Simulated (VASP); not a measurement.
# Ni4Pt (P6_3/mmc) in VASP: further runs, part 2 of 2

VASP 6.6.1.

## (3) Single point, PBE, collinear spin, ferromagnetic start

This run uses another cell than the first one, of 12.20 Å³/atom.

Input file INCAR:

```
ALGO = Normal
EDIFF = 1E-6
ENCUT = 520
GGA = PE
ISIF = 2
ISMEAR = 0
ISPIN = 2
LASPH = T
LCHARG = F
LMAXMIX = 4
LORBIT = 11
LREAL = F
LWAVE = F
MAGMOM = 2 2 2 2 2 2 2 2 0 0
NBANDS = 65
NELM = 150
PREC = Accurate
SIGMA = 0.1
```

Input file KPOINTS:

```
k-points
0
Gamma
  6 6 1
```

Input file POSCAR:

```
Ni4Pt
1.0
    2.6189470056      0.0000000000      0.0000000000
   -1.3094735028      2.2680746380      0.0000000000
    0.0000000000      0.0000000000     20.5384043634
Ni Pt
8 2
Direct
    0.3333333333      0.6666666667      0.9521464328
    0.3333333333      0.6666666667      0.1429573657
    0.3333333333      0.6666666667      0.3570426343
    0.3333333333      0.6666666667      0.5478535672
    0.6666666667      0.3333333333      0.0478535672
    0.6666666667      0.3333333333      0.4521464328
    0.6666666667      0.3333333333      0.6429573657
    0.6666666667      0.3333333333      0.8570426343
    0.3333333333      0.6666666667      0.7500000000
    0.6666666667      0.3333333333      0.2500000000
```

Potentials or basis: VASP PAW PBE potentials, release 64 (Ni, Pt).

Run with:

```console
$ cat potpaw_PBE.64/Ni/POTCAR potpaw_PBE.64/Pt/POTCAR > POTCAR
$ mpirun -np 1 vasp_std > vasp.out
```

OUTCAR:

```text
EDIFF = 1E-6
   ENCUT = 520
   GGA = PE
   ISIF = 2
   ISMEAR = 0
   ISPIN = 2
   LASPH = T
   LORBIT = 11
   LREAL = F
   NELM = 150
   PREC = Accurate

 ion  position               nearest neighbor table
   1  0.333  0.667  0.952-   8 2.47   8 2.47   8 2.47   5 2.48   5 2.48   5 2.48
   2  0.333  0.667  0.143-   5 2.47   5 2.47   5 2.47  10 2.67  10 2.67  10 2.67
   3  0.333  0.667  0.357-   6 2.47   6 2.47   6 2.47  10 2.67  10 2.67  10 2.67
   4  0.333  0.667  0.548-   7 2.47   7 2.47   7 2.47   6 2.48   6 2.48   6 2.48
   5  0.667  0.333  0.048-   2 2.47   2 2.47   2 2.47   1 2.48   1 2.48   1 2.48
   6  0.667  0.333  0.452-   3 2.47   3 2.47   3 2.47   4 2.48   4 2.48   4 2.48
   7  0.667  0.333  0.643-   4 2.47   4 2.47   4 2.47   9 2.67   9 2.67   9 2.67
   8  0.667  0.333  0.857-   1 2.47   1 2.47   1 2.47   9 2.67   9 2.67   9 2.67
   9  0.333  0.667  0.750-   7 2.67   8 2.67   7 2.67   8 2.67   7 2.67   8 2.67
  10  0.667  0.333  0.250-   2 2.67   3 2.67   2 2.67   3 2.67   2 2.67   3 2.67

  LATTYP: Found a hexagonal cell.
 ALAT       =     2.6189470056
 C/A-ratio  =     7.8422374792

  Lattice vectors:

 A1 = (   2.6189470056,   0.0000000000,   0.0000000000)
 A2 = (  -1.3094735028,   2.2680746380,   0.0000000000)
 A3 = (   0.0000000000,   0.0000000000,  20.5384043634)
[... 1135 lines left out ...]
     0.000000000  0.000000000 20.538404363     0.000000000  0.000000000  0.048689274

 POSITION                                       TOTAL-FORCE (eV/Angst)
 -----------------------------------------------------------------------------------
     -0.00000      1.51205     19.55557        -0.000000     -0.000000      0.000524
     -0.00000      1.51205      2.93612         0.000000     -0.000000      0.010228
     -0.00000      1.51205      7.33309        -0.000000      0.000000     -0.010228
     -0.00000      1.51205     11.25204         0.000000      0.000000     -0.000524
      1.30947      0.75602      0.98284         0.000000      0.000000     -0.000524
      1.30947      0.75602      9.28637        -0.000000      0.000000      0.000524
      1.30947      0.75602     13.20532         0.000000     -0.000000      0.010228
      1.30947      0.75602     17.60229        -0.000000     -0.000000     -0.010228
     -0.00000      1.51205     15.40380        -0.000000      0.000000     -0.000000
      1.30947      0.75602      5.13460        -0.000000      0.000000     -0.000000
 -----------------------------------------------------------------------------------
    total drift:                               -0.000000      0.000000     -0.000000

  FREE ENERGIE OF THE ION-ELECTRON SYSTEM (eV)
  ---------------------------------------------------
  free  energy   TOTEN  =       -55.6328775465 eV

  energy  without entropy=      -55.5407292319  energy(sigma->0) =      -55.58680339

 total charge

# of ion       s       p       d       tot
------------------------------------------
    1        0.470   0.440   8.298   9.208
    2        0.450   0.430   8.309   9.189
    3        0.450   0.430   8.309   9.189
    4        0.470   0.440   8.298   9.208
    5        0.470   0.440   8.298   9.208
    6        0.470   0.440   8.298   9.208
    7        0.450   0.430   8.309   9.189
    8        0.450   0.430   8.309   9.189
    9        0.731   0.710   8.105   9.546
   10        0.731   0.710   8.105   9.546
--------------------------------------------------
tot          5.143   4.898  82.636  92.677

 magnetization (x)

# of ion       s       p       d       tot
------------------------------------------
    1       -0.007  -0.025   0.691   0.659
    2       -0.005  -0.019   0.749   0.725
    3       -0.005  -0.019   0.749   0.725
    4       -0.007  -0.025   0.691   0.659
    5       -0.007  -0.025   0.691   0.659
    6       -0.007  -0.025   0.691   0.659
    7       -0.005  -0.019   0.749   0.725
    8       -0.005  -0.019   0.749   0.725
    9        0.001  -0.015   0.233   0.219
   10        0.001  -0.015   0.233   0.219
--------------------------------------------------
tot         -0.044  -0.208   6.222   5.971
```

stdout:

```text
POSCAR found type information on POSCAR NiPt
 POSCAR found :  2 types and      10 ions
 scaLAPACK will be used
 LDA part: xc-table for (Slater+PW92), standard interpolation
 POSCAR, INCAR and KPOINTS ok, starting setup
 FFT: planning ... GRIDC
 FFT: planning ... GRID_SOFT
 FFT: planning ... GRID
 WAVECAR not read
 entering main loop
```

Wall time 5.4 min (1 thread of Intel Xeon Platinum 8375C at 2.90GHz (Ice Lake), shared host); peak memory 0.32 GiB.

What came out:

- Free energy: -55.6329 eV
- Pressure: -0.2 GPa
- Largest force: 0.010 eV/Å
- Net moment: 5.83 μB per cell
- Site moments: Ni +0.66, +0.72 (each value once); Pt +0.22 μB
- Valence electrons inside the program's atomic spheres: Ni 9.21, 9.19 (each value once); Pt 9.55

Forces in eV/Å, atoms in the order of the input:
```
Ni   0.000  0.000  0.001
Ni   0.000  0.000  0.010
Ni   0.000  0.000 -0.010
Ni   0.000  0.000 -0.001
Ni   0.000  0.000 -0.001
Ni   0.000  0.000  0.001
Ni   0.000  0.000  0.010
Ni   0.000  0.000 -0.010
Pt   0.000  0.000  0.000
Pt   0.000  0.000  0.000
```

Stress tensor (GPa, compression positive):
```
-0.13  0.00  0.00
 0.00 -0.13  0.00
 0.00  0.00 -0.41
```

Levels at points of the mesh, in eV from the Fermi level:
Spin up:
```csv
k point,band 53,band 54,band 55,band 56,band 57,band 58
"(0.00, 0.00, 0.00)",-0.85,-0.83,-0.83,-0.55,-0.55,-0.53
"(0.50, 0.00, 0.00)",0.89,1.00,1.09,1.77,1.99,2.31
```
Spin down:
```
           k point  band 47  band 48  band 49  band 50  band 51  band 52  band 53  band 54
(0.00, 0.00, 0.00)    -0.45    -0.44    -0.44    -0.10    -0.10    -0.10    -0.10     0.02
(0.50, 0.00, 0.00)     0.16     0.32     0.77     0.95     1.02     1.04     1.04     1.30
```

Caveat: the k points lie up to 0.46 Å⁻¹ apart; spin-orbit coupling is left out, which moves the levels of the heavy elements.
